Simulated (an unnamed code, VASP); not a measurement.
# WS2: VASP beside the unnamed code

```xyz
3
Lattice="1.5158 0.8752 5.9168 -1.5158 0.8752 5.9168 0.0000 -1.7503 5.9168" Properties=species:S:1:pos:R:3 pbc="T T T"
W     0.0000    0.0000    0.0000
S     0.0000    0.0000   13.3181
S     0.0000    0.0000   10.3130
```

Change from the starting cell: strain -0.040 along x and y, -0.040 along z, atoms carried along.

Alike in both runs: task single point; functional PBEsol; k mesh 12 × 12 × 12; occupations gaussian, width 0.05 eV; no spin polarisation.

|  | VASP | unnamed code |
| --- | --- | --- |
| version | VASP 6.6.1 | unnamed code |
| potentials or method | VASP PAW PBE potentials, release 64 (W_sv, S) | scalar-relativistic, plane waves, PAW |
| plane-wave cutoff (eV) | 520 | 420 |
| valence electrons in the cell | 26 | 26 |

```tsv
	VASP	unnamed code	unnamed code less VASP
gap on the k mesh at the Fermi level (eV)	0.85	0.83	-0.023
least direct gap on the mesh (eV)	2.20	2.20	-0.008
pressure (GPa)	26.3	26.1	-0.22
traceless stress, the component that is largest in VASP (GPa)	2.26	2.26	-0.006
rms of the force components (eV/Å)	1.240	1.228	-0.0116
```

VASP's potentials were made for PBE, not for PBEsol. Atom by atom the forces differ by 0.012 eV/Å (rms over components).

Spin-orbit coupling is off throughout.

How long it took:

- unnamed code: 24 s of wall time on 1 thread of an Intel Xeon at 2.5 GHz (Skylake/Cascade Lake), started by `dft run input.yaml --threads 1 --pin off --max-ram 2560MiB --backend cpu --events-out ev --progress --plain --runs-dir out`.

Each time is that of a single run on a host shared with other jobs, which can slow it. A time includes anything else that the run computed. The unnamed code was a development build. These times show the scale of the cost.
